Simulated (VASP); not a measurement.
# NiO2 (P-3m1) in VASP: single point with PBEsol

Aim: the single point of NiO2 with PBEsol.

Everything below comes from runs of VASP 6.6.1. Logs are shortened: lines on timing, memory, paths and dates and some standing lists are left out, and cuts for length are marked.

## (1) The cell of the first run

Symmetry: P-3m1, No. 164, trigonal system. Conventional cell: a = 2.784 Å, b = 2.784 Å, c = 5.026 Å, α = 90.00°, β = 90.00°, γ = 120.00°. Within 2.5 Å of Ni (site symmetry -3m) lie 6 O at 1.86 Å. O (site symmetry 3m) has 3 Ni at 1.86 Å and 3 O at 2.46 Å within 2.5 Å.

## (2) Single point, PBEsol (11.25 Å³/atom)

Contents of INCAR:

```
PREC = Accurate
ENCUT = 700
EDIFF = 1E-6
ISMEAR = 0
SIGMA = 0.02
LREAL = False
LASPH = True
NELM = 120
ALGO = Normal
ISIF = 2
LWAVE = False
LCHARG = True
GGA = PS
LELF = True
LVHAR = True
NBANDS = 22
GGA_COMPAT = False
```

Contents of KPOINTS:

```
regular mesh
0
Gamma
  12 12 6
```

Contents of POSCAR:

```
NiO2
1.0
    2.7844411552      0.0000000000      0.0000000000
   -1.3922205776      2.4113967757      0.0000000000
    0.0000000000      0.0000000000      5.0255867638
Ni O
1 2
Direct
    0.0000000000      0.0000000000      0.5000000000
    0.6666666667      0.3333333333      0.6856630810
    0.3333333333      0.6666666667      0.3143369190
```

Potentials or basis: VASP PAW PBE potentials, release 64 (Ni_sv_GW, O).

Run with:

```
cat potpaw_PBE.64/Ni_sv_GW/POTCAR potpaw_PBE.64/O/POTCAR > POTCAR
mpirun -np 1 vasp_std > vasp.out
```

OUTCAR:

```text
PREC = Accurate
   ENCUT = 700
   EDIFF = 1E-6
   ISMEAR = 0
   LREAL = False
   LASPH = True
   NELM = 120
   ISIF = 2
   GGA = PS

 ion  position               nearest neighbor table
   1  0.000  0.000  0.500-   2 1.86   3 1.86   3 1.86   2 1.86   2 1.86   3 1.86
   2  0.667  0.333  0.686-   1 1.86   1 1.86   1 1.86
   3  0.333  0.667  0.314-   1 1.86   1 1.86   1 1.86

  LATTYP: Found a hexagonal cell.
 ALAT       =     2.7844411552
 C/A-ratio  =     1.8048816562

  Lattice vectors:

 A1 = (   2.7844411552,   0.0000000000,   0.0000000000)
 A2 = (  -1.3922205776,   2.4113967757,   0.0000000000)
 A3 = (   0.0000000000,   0.0000000000,   5.0255867638)

Analysis of symmetry for initial positions (statically):
=====================================================================
 Subroutine PRICEL returns:
 Original cell was already a primitive cell.

 Routine SETGRP: Setting up the symmetry group for a
 hexagonal supercell.

 Subroutine GETGRP returns: Found 12 space group operations
 (whereof 12 operations were pure point group operations)
 out of a pool of 24 trial point group operations.

The static configuration has the point symmetry D_3d.

Analysis of symmetry for dynamics (positions and initial velocities):
=====================================================================
 Subroutine PRICEL returns:
 Original cell was already a primitive cell.

 Routine SETGRP: Setting up the symmetry group for a
 hexagonal supercell.

 Subroutine GETGRP returns: Found 12 space group operations
 (whereof 12 operations were pure point group operations)
 out of a pool of 24 trial point group operations.

The dynamic configuration has the point symmetry D_3d.

 Subroutine INISYM returns: Found 12 space group operations
 (whereof 12 operations are pure point group operations),
 and found     1 'primitive' translations

----------------------------------------------------------------------------------------

                                     Primitive cell

  volume of cell :      33.7438

  direct lattice vectors                    reciprocal lattice vectors
     2.784441155  0.000000000  0.000000000     0.359138493  0.207348706  0.000000000
    -1.392220578  2.411396776  0.000000000     0.000000000  0.414697411  0.000000000
     0.000000000  0.000000000  5.025586764     0.000000000  0.000000000  0.198981740

  length of vectors
     2.784441155  2.784441155  5.025586764     0.414697411  0.414697411  0.198981740

  position of ions in fractional coordinates (direct lattice)
     0.000000000  0.000000000  0.500000000
     0.666666667  0.333333333  0.685663081
     0.333333333  0.666666667  0.314336919

  ion indices of the primitive-cell ions
   primitive index   ion index
                 1           1
                 2           2
                 3           3

----------------------------------------------------------------------------------------

 KPOINTS: regular mesh

Automatic generation of k-mesh.
 Grid dimensions read from file:
 generate k-points for:   12   12    6

 Generating k-lattice:

  Cartesian coordinates                     Fractional coordinates (reciprocal lattice)
     0.029928208  0.017279059  0.000000000     0.083333333  0.000000000  0.000000000
     0.000000000  0.034558118  0.000000000     0.000000000  0.083333333  0.000000000
     0.000000000  0.000000000  0.033163623     0.000000000  0.000000000  0.166666667

  Length of vectors
     0.034558118  0.034558118  0.033163623

  Shift w.r.t. Gamma in fractional coordinates (k-lattice)
     0.000000000  0.000000000  0.000000000

 Subroutine IBZKPT returns following result:
 ===========================================

 Found    100 irreducible k-points:

 Following reciprocal coordinates:
            Coordinates               Weight
  0.000000  0.000000  0.000000      1.000000
  0.083333  0.000000  0.000000      6.000000
  0.166667 -0.000000  0.000000      6.000000
  0.250000  0.000000  0.000000      6.000000
  0.333333 -0.000000  0.000000      6.000000
  0.416667  0.000000  0.000000      6.000000
[... 16 lines left out ...]
  0.166667 -0.000000  0.166667      6.000000
  0.000000  0.166667  0.166667      6.000000
 [... further k-points ...]
   k-points           NKPTS =    100   k-points in BZ     NKDIM =    100   number of bands    NBANDS=     22
   number of dos      NEDOS =    301   number of ions     NIONS =      3
   total plane-waves  NPLWV =  27648
   dimension x,y,z NGX =    24 NGY =   24 NGZ =   48
   dimension x,y,z NGXF=    48 NGYF=   48 NGZF=   96
   ions per type =               1   2
   NGX,Y,Z   is equivalent  to a cutoff of  14.33, 14.33, 15.88 a.u.
   NGXF,Y,Z  is equivalent  to a cutoff of  28.66, 28.66, 31.76 a.u.
 SYSTEM =  unknown system
   PREC   = accura    normal or accurate (medium, high low for compatibility)
   ISTART =      0    job   : 0-new  1-cont  2-samecut
   ICHARG =      2    charge: 1-file 2-atom 10-const
   ISPIN  =      1    spin polarized calculation?
   LNONCOLLINEAR =      F non collinear calculations
   LSORBIT =      F    spin-orbit coupling
   LASPH  =      T    aspherical Exc in radial PAW
   ENCUT  =  700.0 eV  51.45 Ry    7.17 a.u.   6.01  6.01 10.84*2*pi/ulx,y,z
   NELM   =    120;   NELMIN=  2; NELMDL= -5     # of ELM steps
   EDIFF  = 0.1E-05   stopping-criterion for ELM
   LREAL  =      F    real-space projection
[... 7 lines left out ...]
   TEBEG  =    0.0;   TEEND  =   0.0 temperature during run
   PSTRESS=    0.0 pullay stress
   NELECT =      30.0000    total number of electrons
   NUPDOWN=      -1.0000    fix difference up-down
   EMIN   =  10.00;   EMAX   =-10.00  energy-range for DOS
   EFERMI =   0.00;   METHOD = LEGACY
   ISMEAR =     0;   SIGMA  =   0.02  broadening in eV -4-tet -1-fermi 0-gaus
   EFERMI_NEDOS =   21; number of points for ismear=-14 and -15
   IALGO  =     38    algorithm
   IMIX   =      4    mixing-type and parameters
     AMIX     =   0.40;   BMIX     =  1.00
     AMIX_MAG =   1.60;   BMIX_MAG =  1.00
  volume/ion in A,a.u.               =      11.25        75.90
  Fermi-wavevector in a.u.,A,eV,Ry     =   1.574167  2.974744 33.715252  2.478001
  Thomas-Fermi vector in A             =   2.675342
   LORBIT       =      0    0 simple, 1 ext, 2 COOP (PROOUT), +10 PAW based schemes
   GGA     = PS    functional components
   LHFCALC =     F    Hartree Fock is set to
   AEXX    =    0.0000 exact exchange contribution
   IVDW    =     0    specifies the selected vdW correction
   LEPSILON=     F    determine dielectric tensor
   LRPA    =     F    only Hartree local field effects (RPA)
 non-spin polarized calculation
 Gauss-broadening in eV      SIGMA  =   0.02
  energy-cutoff  :      700.00
  volume of cell :       33.74
 maximum number of plane-waves:      1455
   NGX = 13   NGY = 13   NGZ = 21

 number of electron      30.0000012 magnetization

 Free energy of the ion-electron system (eV)
  ---------------------------------------------------
  ext. energy  EPLUGINS =         0.00000000
  ---------------------------------------------------
  free energy    TOTEN  =       -19.78588372 eV

  energy without entropy =      -19.78588372  energy(sigma->0) =      -19.78588372

 E-fermi :   1.5421     XC(G=0): -10.5725

 val. band max:        1.3793351995   @ k =   0.0833   0.0833   0.5000
 cond. band min:       2.4522970168   @ k =   0.2500   0.0000   0.3333
 fundamental gap:      1.0729618173
 Fermi energy:         1.5420759337

 k-point     1 :       0.0000    0.0000    0.0000
  band No.  band energies     occupation
      1    -102.5417      2.00000
      2     -63.1213      2.00000
      3     -63.1213      2.00000
      4     -62.8415      2.00000
      5     -18.3537      2.00000
      6     -15.8152      2.00000
[... 14 lines left out ...]
     21      21.1805      0.00000
     22      21.1805      0.00000

 k-point     2 :       0.0833    0.0000    0.0000
  band No.  band energies     occupation
      1    -102.5414      2.00000
      2     -63.1251      2.00000
      3     -63.1223      2.00000
      4     -62.8409      2.00000
      5     -18.2582      2.00000
      6     -15.8216      2.00000
[... 14 lines left out ...]
     21      20.3837      0.00000
     22      21.4653      0.00000

 k-point     3 :       0.1667   -0.0000    0.0000
  band No.  band energies     occupation
      1    -102.5407      2.00000
      2     -63.1355      2.00000
      3     -63.1248      2.00000
      4     -62.8395      2.00000
      5     -17.9853      2.00000
      6     -15.8430      2.00000
[... 14 lines left out ...]
     21      18.9109      0.00000
     22      21.0841      0.00000

 k-point     4 :       0.2500    0.0000    0.0000
  band No.  band energies     occupation
      1    -102.5395      2.00000
      2     -63.1495      2.00000
      3     -63.1282      2.00000
      4     -62.8376      2.00000
      5     -17.5775      2.00000
      6     -15.8858      2.00000
[... 14 lines left out ...]
     21      17.6270      0.00000
     22      19.8859      0.00000

 k-point     5 :       0.3333   -0.0000    0.0000
  band No.  band energies     occupation
      1    -102.5380      2.00000
      2     -63.1633      2.00000
      3     -63.1315      2.00000
      4     -62.8354      2.00000
      5     -17.1062      2.00000
      6     -15.9612      2.00000
[... 14 lines left out ...]
     21      16.9079      0.00000
     22      19.0033      0.00000

 k-point     6 :       0.4167    0.0000    0.0000
  band No.  band energies     occupation
      1    -102.5372      2.00000
      2     -63.1735      2.00000
      3     -63.1340      2.00000
      4     -62.8340      2.00000
      5     -16.6627      2.00000
      6     -16.0896      2.00000
[... 14 lines left out ...]
     21      16.8872      0.00000
     22      18.4674      0.00000

 k-point     7 :       0.5000    0.0000    0.0000
  band No.  band energies     occupation
      1    -102.5371      2.00000
      2     -63.1773      2.00000
      3     -63.1350      2.00000
      4     -62.8336      2.00000
      5     -16.3648      2.00000
      6     -16.2656      2.00000
[... 324 lines left out ...]
      6     -15.8327      2.00000
[... 14 lines left out ...]
     21      21.1815      0.00000
     22      21.1815      0.00000

 k-point    21 :       0.0833    0.0000    0.1667
  band No.  band energies     occupation
      1    -102.5415      2.00000
      2     -63.1252      2.00000
      3     -63.1223      2.00000
      4     -62.8410      2.00000
      5     -18.2494      2.00000
      6     -15.8381      2.00000
[... 14 lines left out ...]
     21      20.3877      0.00000
     22      21.4014      0.00000

 k-point    22 :       0.0000    0.0833    0.1667
  band No.  band energies     occupation
      1    -102.5415      2.00000
      2     -63.1251      2.00000
      3     -63.1223      2.00000
      4     -62.8410      2.00000
      5     -18.2494      2.00000
      6     -15.8382      2.00000
[... 14 lines left out ...]
     21      20.4098      0.00000
     22      21.3955      0.00000

 k-point    23 :       0.1667   -0.0000    0.1667
  band No.  band energies     occupation
      1    -102.5407      2.00000
      2     -63.1355      2.00000
      3     -63.1248      2.00000
      4     -62.8395      2.00000
      5     -17.9772      2.00000
      6     -15.8567      2.00000
[... 14 lines left out ...]
     21      18.9135      0.00000
     22      21.2770      0.00000

 k-point    24 :       0.0000    0.1667    0.1667
  band No.  band energies     occupation
      1    -102.5407      2.00000
      2     -63.1355      2.00000
      3     -63.1248      2.00000
      4     -62.8395      2.00000
      5     -17.9767      2.00000
      6     -15.8577      2.00000
[... 14 lines left out ...]
     21      18.9707      0.00000
     22      21.0111      0.00000

 [... further k-points ...]
[... 5 lines left out ...]
  --------------------------------------------------------------------------------------
  -------------------------------------------------------------------------------------
  Total       -0.0065185     -0.0065185     -0.1297980      0.0000000      0.0000000     -0.0000000
  in kB       -0.3095028     -0.3095028     -6.1628982      0.0000000      0.0000000     -0.0000000
  external PRESSURE =      -2.2606346 kB  Pullay stress =       0.0000000 kB

 VOLUME and BASIS-vectors are now :
 -----------------------------------------------------------------------------
  energy-cutoff  :      700.00
  volume of cell :       33.74
      direct lattice vectors                 reciprocal lattice vectors
     2.784441155  0.000000000  0.000000000     0.359138493  0.207348706  0.000000000
    -1.392220578  2.411396776  0.000000000     0.000000000  0.414697411  0.000000000
     0.000000000  0.000000000  5.025586764     0.000000000  0.000000000  0.198981740

 POSITION                                       TOTAL-FORCE (eV/Angst)
 -----------------------------------------------------------------------------------
      0.00000      0.00000      2.51279         0.000000      0.000000      0.000000
      1.39222      0.80380      3.44586        -0.000000      0.000000      0.039522
     -0.00000      1.60760      1.57973         0.000000     -0.000000     -0.039522
 -----------------------------------------------------------------------------------
    total drift:                                0.000000     -0.000000      0.000000

  FREE ENERGIE OF THE ION-ELECTRON SYSTEM (eV)
  ---------------------------------------------------
  free  energy   TOTEN  =       -19.7858837151 eV

  energy  without entropy=      -19.7858837151  energy(sigma->0) =      -19.78588372
```

Run time: 71 s. Hardware: 1 thread of Intel Xeon Platinum 8488C (Sapphire Rapids), shared host; peak memory 0.28 GiB.

Results:

```
Free energy            : -19.7859 eV
Pressure               : -0.2 GPa
Largest force          : 0.040 eV/Å
Band gap on the k mesh : 1.07 eV (least direct gap 1.31 eV)
```

Forces in eV/Å, atoms in the order of the input:
```
Ni   0.000  0.000  0.000
O    0.000  0.000  0.040
O    0.000  0.000 -0.040
```

Stress tensor (GPa, compression positive):
```
-0.03  0.00  0.00
 0.00 -0.03  0.00
 0.00  0.00 -0.62
```

Caveat: the PAW data sets were made with another functional, which shifts forces and pressure a little; the run has no spin polarisation.
